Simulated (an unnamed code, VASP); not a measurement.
Cs in VASP and in the unnamed code

```
Cs
1.0
     4.81591    0.00000    0.00000
     0.00000    4.81591    0.00000
     0.00000    0.00000    4.81591
Cs
1
Direct
  0.00000 0.00000 0.00000
```

Alike in both runs: task single point; functional r2SCAN; k mesh 7 × 7 × 7; occupations fermi-dirac, width 0.1 eV; no spin polarisation.

|  | VASP | unnamed code |
| --- | --- | --- |
| version | VASP 6.6.1 | unnamed code |
| potentials or method | VASP PAW PBE potentials, release 64 (Cs_sv) | plane waves (500 eV) with PAW, scalar-relativistic |
| plane-wave cutoff (eV) | 520 | 500 |
| valence electrons in the cell | 9 | 9 |

```tsv
	VASP	unnamed code	unnamed code less VASP
pressure (GPa)	0.2	0.2	0.00
```

VASP's potentials were made for PBE, not for r2SCAN.

Spin-orbit coupling is off throughout.

Cost of the runs:

- unnamed code: 6.8 s of wall time on 1 thread of an Intel Xeon Platinum 8259CL (Skylake/Cascade Lake), started by `dft run input.yaml --threads 1 --pin off --max-ram 3584MiB --backend cpu --events-out ev --progress --plain --runs-dir out`.

Each time is that of a single run on a shared host, so it is rough. A time includes anything else that the run computed. The unnamed code was a development build.
